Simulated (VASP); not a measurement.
The system is InPd.

```
CELL_PARAMETERS angstrom
3.27188 0.00000 0.00000
0.00000 3.27188 0.00000
0.00000 0.00000 3.27188
ATOMIC_POSITIONS crystal
In 0.00000 0.00000 0.00000
Pd 0.50000 0.50000 0.50000
```

- Program: VASP 6.6.1
- Task: relaxation of cell and atoms
- Functional: PBEsol-based global hybrid with 25 % exact exchange
- Potentials or basis: VASP PAW PBE potentials, release 64 (In_d, Pd)
- Cutoff: 600 eV
- k mesh: 4 × 4 × 4
- Occupations: fermi-dirac, width 0.05 eV
- Spin: no spin polarisation

At the start: pressure -5.3 GPa; volume 17.51 Å³/atom.

How do energy, volume and symmetry change on relaxing?

Over 3 steps the energy falls by 11.5 meV/atom and the volume is 16.86 Å³/atom (-3.7 %); space group Pm-3m (No. 221, to 0.1 Å) before and after.

The path:
| step | energy change (eV) | largest force (eV/Å) | pressure (GPa) | volume (Å³) |
| --- | --- | --- | --- | --- |
| 1 | 0.0000 | 0.0000 | -5.33 | 35.03 |
| 2 | 0.0145 | 0.0000 | 8.10 | 32.16 |
| 3 | -0.0229 | 0.0000 | 0.00 | 33.72 |

Final structure:
```xyz
2
Lattice="3.2306 0.0000 0.0000 0.0000 3.2306 0.0000 0.0000 0.0000 3.2306" Properties=species:S:1:pos:R:3 pbc="T T T"
In    0.0000    0.0000    0.0000
Pd    1.6153    1.6153    1.6153
```

Caveat: the k points lie up to 0.49 Å⁻¹ apart in the final cell, too coarse for converged energies and pressures of a metal; the PAW data sets were made with another functional, which shifts forces and pressure a little.

A run of the VASP calculation behind this (2 atoms in its input) needed 41 min on one MPI rank of Intel Xeon Platinum 8259CL (Skylake/Cascade Lake). The command was `mpirun -np 1 vasp_std > vasp.out`. The host was shared with other jobs.
